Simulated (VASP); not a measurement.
Set up this calculation in VASP 6.6.1, as the native input.

```yaml
Task: single point
Functional: PBE
Potentials_or_basis: VASP PAW PBE potentials, release 64 (Hf_pv, O)
Cutoff: 520 eV
k_mesh: 4 × 4 × 4
Occupations: gaussian, width 0.01 eV
Spin: no spin polarisation
Dipole_correction: no
Further_INCAR_settings: ALGO = Normal; EDIFF = 1e-06; NBANDS = 56
```

The structure of HfO2 lies in POSCAR:

```
HfO2
1.0
    5.1089840019      0.0000000000     -0.0156384989
    0.0000000000      5.1592361849      0.0000000000
   -0.8730818467      0.0000000000      5.2257554188
Hf O
4 8
Direct
    0.2757470343      0.0428879945      0.2083689068
    0.7242529657      0.5428879945      0.2916310932
    0.7242529657      0.9571120055      0.7916310932
    0.2757470343      0.4571120055      0.7083689068
    0.4491659948      0.7572064073      0.4766278837
    0.5508340052      0.2572064073      0.0233721163
    0.5508340052      0.2427935927      0.5233721163
    0.4491659948      0.7427935927      0.9766278837
    0.0671257801      0.3286093277      0.3484651322
    0.9328742199      0.8286093277      0.1515348678
    0.9328742199      0.6713906723      0.6515348678
    0.0671257801      0.1713906723      0.8484651322
```

The input as run:

INCAR

```
  PREC = Accurate
  ENCUT = 520
  EDIFF = 1E-6
  ISMEAR = 0
  SIGMA = 0.01
  LREAL = False
  LASPH = True
  NELM = 80
  ALGO = Normal
  ISIF = 2
  LWAVE = False
  LCHARG = False
  GGA = PE
  NBANDS = 56
```

KPOINTS

```
regular mesh
0
Gamma
  4 4 4
```

Potentials or basis: VASP PAW PBE potentials, release 64 (Hf_pv, O).

Run with:

```console
$ cat potpaw_PBE.64/Hf_pv/POTCAR potpaw_PBE.64/O/POTCAR > POTCAR
$ mpirun -np 1 vasp_std > vasp.out
```

Results of the run:

```yaml
Pressure: 4.3 GPa
Largest_force: 0.135 eV/Å
Band_gap_on_the_k_mesh: 4.10 eV (least direct gap 4.18 eV)
```

Caveat: the cell stands under pressure; spin-orbit coupling is left out, which moves the levels of the heavy elements.

Wall time 3.8 min on 1 thread of Intel(R) Xeon(R) Platinum 8488C (Sapphire Rapids), on a shared host, peak memory 0.34 GiB.
